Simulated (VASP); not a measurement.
# Ge2Sb2Te5 (P1) in VASP: a series of runs

The runs below take Ge2Sb2Te5 through single point, with PBE+D3(BJ), PBE.

All numbers are computed with VASP 6.6.1; they aren't measurements. Logs are shortened: lines on timing, memory, paths and dates and some standing lists are left out, and cuts for length are marked.

### 1 The cell of the first run

The typed cell holds 54 atoms: a = 12.052 Å, b = 12.710 Å, c = 11.196 Å, α = 79.21°, β = 74.43°, γ = 90.10°.

### 2 Single point, PBE+D3(BJ)

The input, INCAR:

```
PREC = Accurate
ENCUT = 520
EDIFF = 1E-6
ISMEAR = 0
SIGMA = 0.03
LREAL = Auto
LASPH = True
NELM = 100
ALGO = Normal
ISIF = 2
LWAVE = False
LCHARG = True
GGA = PE
IVDW = 12
LELF = True
LVHAR = True
NBANDS = 237
LUSENCCL = False
```

The input, KPOINTS:

```
regular mesh
0
Gamma
  2 2 2
```

The input, POSCAR:

```
Ge2Sb2Te5
1.0
    0.0055410509     -0.0090328529    -12.0524111993
   -8.9948373588      8.9795763196      0.0109304278
    5.9886155364      8.9679901409     -3.0090986856
Te Ge Sb
30 12 12
Direct
    0.8987721118      0.2614274926      0.3916107016
    0.7946596090      0.1974619254      0.8069715243
    0.7088037406      0.1345270597      0.2033804235
    0.6037082012      0.0679584860      0.5950004562
    0.5072087253      0.0010603937     -0.0127138307
    0.8985695471      0.6053269830      0.3984840045
    0.8007899879      0.5334767977      0.8056274349
    0.7015396875      0.4722259335      0.2018775890
    0.5967831945      0.4087801451      0.5977522265
    0.5112863904      0.3400104136     -0.0101770846
    0.4075761673      0.2749360280      0.3999038737
    0.3085411775      0.2053006316      0.7880531489
    0.2021219018      0.1281875209      0.1996388383
    0.1006766304      0.0538630911      0.6035088304
   -0.0065196319      0.0175723709      0.0507517886
    0.9049434347      0.9230087379      0.3989076522
    0.8066224175      0.8552119891      0.8005018691
    0.7031925554      0.7876131806      0.2102525512
    0.6088898063      0.7210895228      0.5894175399
    0.5007931576      0.6523362602     -0.0100636196
    0.4067987056      0.5992841457      0.4029020253
    0.3024126547      0.5405050464      0.7911118228
    0.2033453334      0.4719632087      0.1987301260
    0.1034840645      0.3995256591      0.6089604064
   -0.0018659481      0.3384305618      0.0035778250
    0.4061088308      0.9224836353      0.3977116978
    0.2940233603      0.8570997043      0.7915265556
    0.1972632277      0.7979619456      0.1931082478
    0.1018077321      0.7394158429      0.6086299317
   -0.0007476440      0.6663143024      0.0014736173
    0.5488563760      0.2212461309      0.7879408217
    0.1415887149      0.9262409689      0.4033399659
    0.4434282340      0.4790311286      0.2089131756
    0.3442214401      0.4141751015      0.5992904322
    0.6463612737      0.9089365363      0.4065837094
    0.2379197948      0.6620349493     -0.0053286933
    0.0370203073      0.5319000315      0.8100566931
    0.9408094243      0.4858191929      0.2018599595
    0.7451964547      0.3438991152      0.0170027246
    0.6468881550      0.2944729148      0.4002283938
    0.9420352836      0.7955101073      0.1908422408
    0.8526150071      0.7365426263      0.6021109903
    0.4577743052      0.1358568254      0.1950268615
    0.3560089731      0.0571135774      0.5837492646
    0.2526551261      0.9931626508     -0.0215272009
    0.2552948636      0.3495018693     -0.0087259786
    0.1363609193      0.2564643700      0.4023817975
    0.0376189848      0.1955447847      0.8225257981
    0.8478626521      0.0561692650      0.6020914316
    0.7525369380     -0.0094280797      0.0230998377
    0.5622776596      0.8528117325      0.7767348641
    0.4522516871      0.7884726701      0.1683168680
    0.1488800462      0.6104567631      0.4210897417
    0.8419482499      0.4063724191      0.6059781273
```

Potentials or basis: VASP PAW PBE potentials, release 64 (Te, Ge_d, Sb).

Launch:

```bash
> cat potpaw_PBE.64/Te/POTCAR potpaw_PBE.64/Ge_d/POTCAR potpaw_PBE.64/Sb/POTCAR > POTCAR
> mpirun -np 1 vasp_std > vasp.out
```

OUTCAR:

```text
PREC = Accurate
   ENCUT = 520
   EDIFF = 1E-6
   ISMEAR = 0
   LREAL = Auto
   LASPH = True
   NELM = 100
   ISIF = 2
   GGA = PE
   IVDW = 12
 IVDW          = 12

 ion  position               nearest neighbor table
   1  0.899  0.261  0.392-  47 2.90  40 3.04  49 3.11  38 3.17  54 3.22
   2  0.795  0.197  0.807-  48 2.98  31 3.04  54 3.08  49 3.11  50 3.16  39 3.20
   3  0.709  0.135  0.203-  50 2.92  39 3.01  43 3.05  40 3.22  35 3.25
   4  0.604  0.068  0.595-  49 2.97  44 3.03  51 3.04  31 3.12  35 3.13  40 3.22
   5  0.507  0.001  0.987-  52 3.01  43 3.07  50 3.09  45 3.10  31 3.18  51 3.22
   6  0.899  0.605  0.398-  38 2.84  41 2.96  42 3.01  54 3.03  53 3.10
   7  0.801  0.533  0.806-  37 2.86  54 2.93  39 2.98  42 3.05
   8  0.702  0.472  0.202-  40 2.79  39 2.81  38 2.89  33 3.09
   9  0.597  0.409  0.598-  40 2.80  31 2.83  54 2.98  34 3.04
  10  0.511  0.340  0.990-  31 2.88  39 2.92  43 3.07  46 3.08  33 3.22
  11  0.408  0.275  0.400-  40 2.90  33 2.99  34 3.04  44 3.08  43 3.09  47 3.27
  12  0.309  0.205  0.788-  31 2.90  34 3.02  45 3.06  46 3.12  44 3.17  48 3.18
  13  0.202  0.128  0.200-  47 2.98  32 3.04  43 3.07  45 3.20  46 3.24
  14  0.101  0.054  0.604-  32 2.94  44 3.03  47 3.03  49 3.05  48 3.24
  15  0.993  0.018  0.051-  41 2.94  48 3.01  50 3.03  45 3.04
  16  0.905  0.923  0.399-  32 2.87  42 2.90  41 3.02  49 3.02  35 3.10
  17  0.807  0.855  0.801-  42 2.85  49 3.00  51 3.03  50 3.21
  18  0.703  0.788  0.210-  41 2.83  35 2.85  50 2.95  52 3.18
  19  0.609  0.721  0.589-  35 2.79  51 2.86  42 2.99
  20  0.501  0.652  0.990-  52 2.83  33 2.90  51 3.08  36 3.16
  21  0.407  0.599  0.403-  33 2.82  34 2.85  53 3.07  52 3.14
  22  0.302  0.541  0.791-  34 2.86  46 2.92  36 2.92  37 3.15
  23  0.203  0.472  0.199-  33 2.93  36 2.94  46 2.96  38 3.16  47 3.17  53 3.24
  24  0.103  0.400  0.609-  34 2.88  37 3.00  53 3.03  48 3.12  47 3.15  54 3.16
  25  0.998  0.338  0.004-  37 2.90  48 2.91  39 3.01  46 3.07  38 3.11
  26  0.406  0.922  0.398-  44 2.88  35 2.93  43 3.13  32 3.17  52 3.27
  27  0.294  0.857  0.792-  45 2.90  36 2.97  44 3.05  51 3.19
  28  0.197  0.798  0.193-  36 3.00  52 3.02  32 3.04  45 3.05  53 3.07  41 3.08
  29  0.102  0.739  0.609-  53 2.84  32 2.92  42 3.02  37 3.08
  30  0.999  0.666  0.001-  38 2.83  36 2.86  41 2.86  37 2.93
  31  0.549  0.221  0.788-   9 2.83  10 2.88  12 2.90   2 3.04   4 3.12   5 3.18
  32  0.142  0.926  0.403-  16 2.87  29 2.92  14 2.94  13 3.04  28 3.04  26 3.17
  33  0.443  0.479  0.209-  21 2.82  20 2.90  23 2.93  11 2.99   8 3.09  10 3.22
  34  0.344  0.414  0.599-  21 2.85  22 2.86  24 2.88  12 3.02   9 3.04  11 3.04
  35  0.646  0.909  0.407-  19 2.79  18 2.85  26 2.93  16 3.10   4 3.13   3 3.25
  36  0.238  0.662  0.995-  30 2.86  22 2.92  23 2.94  27 2.97  28 3.00  20 3.16
[... 16 lines left out ...]
  53  0.149  0.610  0.421-  29 2.84  24 3.03  21 3.07  28 3.07   6 3.10  23 3.24
  54  0.842  0.406  0.606-   7 2.93   9 2.98   6 3.03   2 3.08  24 3.16   1 3.22

  LATTYP: Found a triclinic cell.
 ALAT       =    14.0771312188
 B/A-ratio  =     0.8561698879
 C/A-ratio  =     0.9028713936
 COS(alpha) =     0.0017148632
 COS(beta)  =     0.1503030303
 COS(gamma) =     0.6426938940

  Lattice vectors:

 A1 = (  -5.9830744855,  -8.9770229938,  -9.0433125137)
 A2 = (   0.0055410509,  -0.0090328529, -12.0524111993)
 A3 = (   8.9948373588,  -8.9795763196,  -0.0109304278)

Analysis of symmetry for initial positions (statically):
=====================================================================
 Subroutine PRICEL returns:
 Original cell was already a primitive cell.

 Routine SETGRP: Setting up the symmetry group for a
 triclinic supercell.

 Subroutine GETGRP returns: Found  1 space group operations
 (whereof  1 operations were pure point group operations)
 out of a pool of  2 trial point group operations.

The static configuration has the point symmetry C_1 .

Analysis of symmetry for dynamics (positions and initial velocities):
=====================================================================
 Subroutine PRICEL returns:
 Original cell was already a primitive cell.

 Routine SETGRP: Setting up the symmetry group for a
 triclinic supercell.

 Subroutine GETGRP returns: Found  1 space group operations
 (whereof  1 operations were pure point group operations)
 out of a pool of  2 trial point group operations.

The dynamic configuration has the point symmetry C_1 .

[... 137 lines left out ...]
 generate k-points for:    2    2    2

 Generating k-lattice:

  Cartesian coordinates                     Fractional coordinates (reciprocal lattice)
    -0.008367673 -0.008331398 -0.041483078     0.500000000 -0.000000000  0.000000000
    -0.033359383  0.022265876 -0.000032024    -0.000000000  0.500000000 -0.000000000
     0.033394053  0.033450819 -0.000009717     0.000000000  0.000000000  0.500000000

  Length of vectors
     0.043130916  0.040107588  0.047266480

  Shift w.r.t. Gamma in fractional coordinates (k-lattice)
     0.000000000  0.000000000  0.000000000

 Subroutine IBZKPT returns following result:
 ===========================================

 Found      8 irreducible k-points:

 Following reciprocal coordinates:
            Coordinates               Weight
  0.000000  0.000000  0.000000      1.000000
  0.500000  0.000000  0.000000      1.000000
  0.000000  0.500000  0.000000      1.000000
  0.500000  0.500000  0.000000      1.000000
  0.000000  0.000000  0.500000      1.000000
  0.500000  0.000000  0.500000      1.000000
  0.000000  0.500000  0.500000      1.000000
  0.500000  0.500000  0.500000      1.000000
   k-points           NKPTS =      8   k-points in BZ     NKDIM =      8   number of bands    NBANDS=    237
   number of dos      NEDOS =    301   number of ions     NIONS =     54
   total plane-waves  NPLWV = 725760
   dimension x,y,z NGX =    90 NGY =   96 NGZ =   84
   dimension x,y,z NGXF=   180 NGYF=  192 NGZF=  168
   ions per type =              30  12  12
   NGX,Y,Z   is equivalent  to a cutoff of  12.41, 12.56, 12.47 a.u.
   NGXF,Y,Z  is equivalent  to a cutoff of  24.83, 25.11, 24.95 a.u.
 SYSTEM =  unknown system
   PREC   = accura    normal or accurate (medium, high low for compatibility)
   ISTART =      0    job   : 0-new  1-cont  2-samecut
   ICHARG =      2    charge: 1-file 2-atom 10-const
   ISPIN  =      1    spin polarized calculation?
   LNONCOLLINEAR =      F non collinear calculations
   LSORBIT =      F    spin-orbit coupling
   LASPH  =      T    aspherical Exc in radial PAW
   ENCUT  =  520.0 eV  38.22 Ry    6.18 a.u.  22.41 23.63 20.82*2*pi/ulx,y,z
   NELM   =    100;   NELMIN=  2; NELMDL= -5     # of ELM steps
   EDIFF  = 0.1E-05   stopping-criterion for ELM
   LREAL  =      T    real-space projection
   EDIFFG = 0.1E-04   stopping-criterion for IOM
   NSW    =      0    number of steps for IOM
   IBRION =     -1    ionic relax: 0-MD 1-quasi-New 2-CG
   NFREE  =      0    steps in history (QN), initial steepest desc. (CG)
   ISIF   =      2    stress and relaxation
   ISYM   =      2    0-nonsym 1-usesym 2-fastsym
   POTIM  = 0.5000    time-step for ionic-motion
   TEBEG  =    0.0;   TEEND  =   0.0 temperature during run
   PSTRESS=    0.0 pullay stress
   NELECT =     408.0000    total number of electrons
   NUPDOWN=      -1.0000    fix difference up-down
   EMIN   =  10.00;   EMAX   =-10.00  energy-range for DOS
   EFERMI =   0.00;   METHOD = LEGACY
   ISMEAR =     0;   SIGMA  =   0.03  broadening in eV -4-tet -1-fermi 0-gaus
   EFERMI_NEDOS =   21; number of points for ismear=-14 and -15
   IALGO  =     38    algorithm
   IMIX   =      4    mixing-type and parameters
     AMIX     =   0.40;   BMIX     =  1.00
     AMIX_MAG =   1.60;   BMIX_MAG =  1.00
  volume/ion in A,a.u.               =      30.01       202.50
  Fermi-wavevector in a.u.,A,eV,Ry     =   1.033756  1.953516 14.539892  1.068652
  Thomas-Fermi vector in A             =   2.168018
   LORBIT       =      0    0 simple, 1 ext, 2 COOP (PROOUT), +10 PAW based schemes
   GGA     = PE    functional components
   LHFCALC =     F    Hartree Fock is set to
   AEXX    =    0.0000 exact exchange contribution
   IVDW    =    12    specifies the selected vdW correction
   LEPSILON=     F    determine dielectric tensor
   LRPA    =     F    only Hartree local field effects (RPA)
 non-spin polarized calculation
 Gauss-broadening in eV      SIGMA  =   0.03
  energy-cutoff  :      520.00
  volume of cell :     1620.43
 maximum number of plane-waves:     43693
 NGX is ok and might be reduce to    90

 number of electron     407.9999947 magnetization

 Free energy of the ion-electron system (eV)
  ---------------------------------------------------
  ext. energy  EPLUGINS =         0.00000000
  ---------------------------------------------------
  free energy    TOTEN  =      -201.53871673 eV

  energy without entropy =     -201.53864570  energy(sigma->0) =     -201.53868122

 E-fermi :   6.1195     XC(G=0):  -9.4305

 val. band max:        6.0585287684   @ k =   0.5000   0.0000   0.0000
 cond. band min:       6.1801743808   @ k =   0.0000   0.5000   0.5000
 fundamental gap:      0.1216456124
 Fermi energy:         6.1194713426

 k-point     1 :       0.0000    0.0000    0.0000
  band No.  band energies     occupation
      1     -18.7687      2.00000
      2     -18.7592      2.00000
      3     -18.7588      2.00000
      4     -18.7572      2.00000
      5     -18.7566      2.00000
      6     -18.7530      2.00000
[... 1741 lines left out ...]
    215       7.3632      0.00000
    216       7.4133      0.00000
 [bands above 216 left out]

------------------------ aborting loop because EDIFF is reached ----------------------------------------

 Edisp (eV)  -22.58636

 E8    (eV) :   -10.3694

  FORCE on cell =-STRESS in cart. coord.  units (eV):
  Direction    XX          YY          ZZ          XY          YZ          ZX
  --------------------------------------------------------------------------------------
  -------------------------------------------------------------------------------------
  Total       0.02569     0.07154    -0.10223    -0.01723    -0.02725    -0.01095
  in kB       0.02540     0.07073    -0.10108    -0.01704    -0.02694    -0.01083
  external pressure =       -0.00 kB  Pullay stress =        0.00 kB

 VOLUME and BASIS-vectors are now :
 -----------------------------------------------------------------------------
  energy-cutoff  :      520.00
  volume of cell :     1620.43
      direct lattice vectors                 reciprocal lattice vectors
     0.005541051 -0.009032853-12.052411199    -0.016735346 -0.016662797 -0.082966155
    -8.994837359  8.979576320  0.010930428    -0.066718765  0.044531751 -0.000064049
     5.988615536  8.967990141 -3.009098686     0.066788106  0.066901638 -0.000019435

 POSITION                                       TOTAL-FORCE (eV/Angst)
 -----------------------------------------------------------------------------------
     -0.00131      5.85135    -12.00791         0.005526      0.011337      0.002819
      3.06091      9.00286    -12.00366         0.000236      0.007686      0.004085
      0.01185      3.02551     -9.15332         0.002141      0.010746     -0.006476
      2.95530      5.94074     -9.06581        -0.004881      0.001514      0.011277
      5.90575      8.85891     -9.08392        -0.005465     -0.005308     -0.001581
     -3.05347      9.00106    -12.02239        -0.005774      0.003526      0.003249
[... 46 lines left out ...]
     -2.96839      9.25663     -3.05479        -0.000968     -0.027159      0.001441
     -0.02162      9.07585    -11.96651         0.010570     -0.009071     -0.003223
 -----------------------------------------------------------------------------------
    total drift:                               -0.012988     -0.004114     -0.003407

  FREE ENERGIE OF THE ION-ELECTRON SYSTEM (eV)
  ---------------------------------------------------
  free  energy   TOTEN  =      -224.1250785283 eV

  energy  without entropy=     -224.1250074993  energy(sigma->0) =     -224.12504301
```

Run time: 7.4 min. Hardware: 1 × NVIDIA H100 80GB with 1 thread of AMD EPYC 7R13 (Zen 3), shared host; peak memory 3.2 GiB.

What came out:

| Item | Value |
| --- | --- |
| Free energy | -224.1251 eV |
| Pressure | 0.0 GPa |
| Largest force | 0.030 eV/Å |
| Band gap on the k mesh | 0.12 eV (least direct gap 0.20 eV) |
| Dispersion energy per atom | -0.418 eV |

Forces in eV/Å, atoms in the order of the input:
```
Te   0.006  0.011  0.003
Te   0.000  0.008  0.004
Te   0.002  0.011 -0.006
Te  -0.005  0.002  0.011
Te  -0.005 -0.005 -0.002
Te  -0.006  0.004  0.003
Te   0.004  0.009  0.003
Te  -0.011  0.010  0.005
Te  -0.013  0.007  0.002
Te  -0.002  0.000  0.001
Te  -0.007  0.004  0.010
Te  -0.004 -0.004  0.006
Te   0.000 -0.004  0.002
Te   0.010  0.008  0.001
Te  -0.003 -0.004 -0.009
Te  -0.003 -0.005  0.002
Te   0.007  0.011 -0.007
Te   0.013 -0.002  0.009
Te   0.008 -0.024  0.006
Te   0.000 -0.026 -0.002
Te  -0.004  0.008 -0.006
Te  -0.013  0.004 -0.008
Te   0.010  0.020  0.007
Te   0.002  0.004  0.009
Te  -0.004  0.003  0.006
Te  -0.001 -0.015  0.004
Te  -0.001 -0.014 -0.004
Te  -0.002 -0.005 -0.001
Te  -0.001  0.017 -0.003
Te  -0.005  0.003  0.003
Ge   0.007 -0.004 -0.005
Ge  -0.001 -0.002 -0.008
Ge  -0.001 -0.005 -0.009
Ge   0.005 -0.003 -0.002
Ge  -0.003  0.009  0.000
Ge  -0.005  0.002  0.000
Ge   0.001 -0.008 -0.005
Ge   0.007 -0.006 -0.002
Ge   0.002 -0.012 -0.001
Ge   0.012 -0.008 -0.006
Ge   0.004 -0.001  0.000
Ge   0.005 -0.003  0.000
Sb   0.005  0.008 -0.003
Sb  -0.002  0.013  0.005
Sb  -0.004  0.020  0.000
Sb   0.010 -0.021  0.001
Sb  -0.001  0.004 -0.007
Sb  -0.004 -0.017 -0.006
Sb  -0.014 -0.003 -0.011
Sb  -0.014 -0.011  0.017
Sb   0.003  0.028  0.009
Sb   0.008  0.021 -0.009
Sb  -0.001 -0.027  0.001
Sb   0.011 -0.009 -0.003
```

Levels at points of the mesh, in eV from the valence-band top:
| k point | band 201 | band 202 | band 203 | band 204 | band 205 | band 206 | band 207 | band 208 |
| --- | --- | --- | --- | --- | --- | --- | --- | --- |
| (0.00, 0.00, 0.00) | -0.27 | -0.24 | -0.18 | -0.07 | 0.26 | 0.38 | 0.41 | 0.53 |
| (0.50, 0.00, 0.00) | -0.27 | -0.14 | -0.10 | 0.00 | 0.45 | 0.54 | 0.61 | 0.70 |
| (0.00, 0.50, 0.00) | -0.35 | -0.31 | -0.24 | -0.19 | 0.20 | 0.36 | 0.38 | 0.49 |
| (0.50, 0.50, 0.00) | -0.36 | -0.28 | -0.17 | -0.03 | 0.71 | 0.84 | 1.00 | 1.09 |
| (0.00, 0.00, 0.50) | -0.43 | -0.39 | -0.34 | -0.22 | 0.19 | 0.42 | 0.48 | 0.57 |
| (0.50, 0.00, 0.50) | -0.34 | -0.28 | -0.16 | -0.09 | 0.67 | 0.75 | 0.92 | 1.00 |
| (0.00, 0.50, 0.50) | -0.25 | -0.23 | -0.20 | -0.08 | 0.12 | 0.32 | 0.40 | 0.45 |
| (0.50, 0.50, 0.50) | -0.21 | -0.18 | -0.07 | -0.02 | 0.42 | 0.54 | 0.69 | 0.75 |

Caveat: spin-orbit coupling is left out, which moves the levels of the heavy elements.

(Part 1 of 2 ends here.)
